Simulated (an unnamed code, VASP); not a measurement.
**Two plane-wave programs on As**

```
As
1.0
     1.82364   -5.54408    0.00000
     1.82364    5.54408    0.00000
     0.00000    0.00000    4.62502
As
4
Direct
  0.10748 0.89252 0.07000
  0.60748 0.39252 0.43000
  0.89252 0.10748 0.93000
  0.39252 0.60748 0.57000
```

Alike in both runs: task relaxation of cell and atoms; functional r2SCAN; dispersion D3(BJ); k mesh 12 × 12 × 10; occupations gaussian, width 0.1 eV; no spin polarisation.

```csv
,VASP,unnamed code
version,VASP 6.6.1,unnamed code
potentials or method,"VASP PAW PBE potentials, release 64 (As)","scalar-relativistic, plane waves, PAW"
plane-wave cutoff (eV),600,500
valence electrons in the cell,20,60
```

|  | VASP | unnamed code | unnamed code less VASP |
| --- | --- | --- | --- |
| relaxed volume (Å³/atom) | 23.39 | 23.38 | -0.012 |
| relaxed length of the cell vector where the two differ most in proportion (Å) | 5.840 | 5.836 | -0.0034 |

VASP's potentials were made for PBE, not for r2SCAN. VASP's potentials hold 20 valence electrons a cell and the unnamed code's 60, so a difference there can come from the potentials and not from the codes. The unnamed code's warnings: dispersion damping borrowed.

How long it took:

|  | VASP | unnamed code |
| --- | --- | --- |
| wall time | not given | 35 s |
| run on | 4 cores (one MPI rank each) | 4 threads |
| processor | Intel Xeon 6975P-C (Granite Rapids) | Intel Xeon Platinum 8488C (Sapphire Rapids) |
| launch command | `mpirun -np 4 vasp_std > vasp.out` | `dft run input.yaml --threads 4 --pin off --max-ram 10240MiB --backend cpu --events-out ev --progress --plain --runs-dir out` |

Each time is that of a single run on a host shared with other jobs, which can slow it. The unnamed code's time covers its whole relaxation, of 2 steps. The unnamed code was a development build. These times show the scale of the cost.
